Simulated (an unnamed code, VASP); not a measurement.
# Si in VASP and in the unnamed code

```
Si
1.0
     0.00000    1.69326    2.39426
     1.69326    0.00000    2.39426
     1.69326    1.69326    0.00000
Si
1
Direct
  0.00000 0.00000 0.00000
```

Alike in both runs: task single point; functional PBE; dispersion D3(BJ); k mesh 30 × 30 × 30; occupations gaussian, width 0.15 eV; no spin polarisation.

|  | VASP | unnamed code |
| --- | --- | --- |
| version | VASP 6.6.1 | unnamed code |
| potentials or method | VASP PAW PBE potentials, release 64 (Si) | scalar-relativistic, plane waves, PAW |
| plane-wave cutoff (eV) | 520 | 420 |
| valence electrons in the cell | 4 | 4 |

|  | VASP | unnamed code | unnamed code less VASP |
| --- | --- | --- | --- |
| gap on the k mesh at the Fermi level (eV) | none | none | - |
| pressure (GPa) | 7.8 | 7.9 | +0.09 |
| traceless stress, the component that is largest in VASP (GPa) | -8.30 | -8.37 | -0.066 |

A gap of «none» marks a metal or a gap that the smearing closes.

Cost of the runs:

|  | VASP | unnamed code |
| --- | --- | --- |
| wall time | not given | 14 s |
| run on | 1 core | 1 thread |
| processor | Intel Xeon 8259CL | Arm Neoverse V2 |
| launch command | `mpirun -np 1 vasp_std > vasp.out` | `dft run input.yaml --threads 1 --pin off --max-ram 2560MiB --backend cpu --events-out ev --progress --plain --runs-dir out` |

Each time is that of a single run on a shared host, so it is rough. A run may also have computed things that aren't shown. The unnamed code was a development build. These times show the scale of the cost.
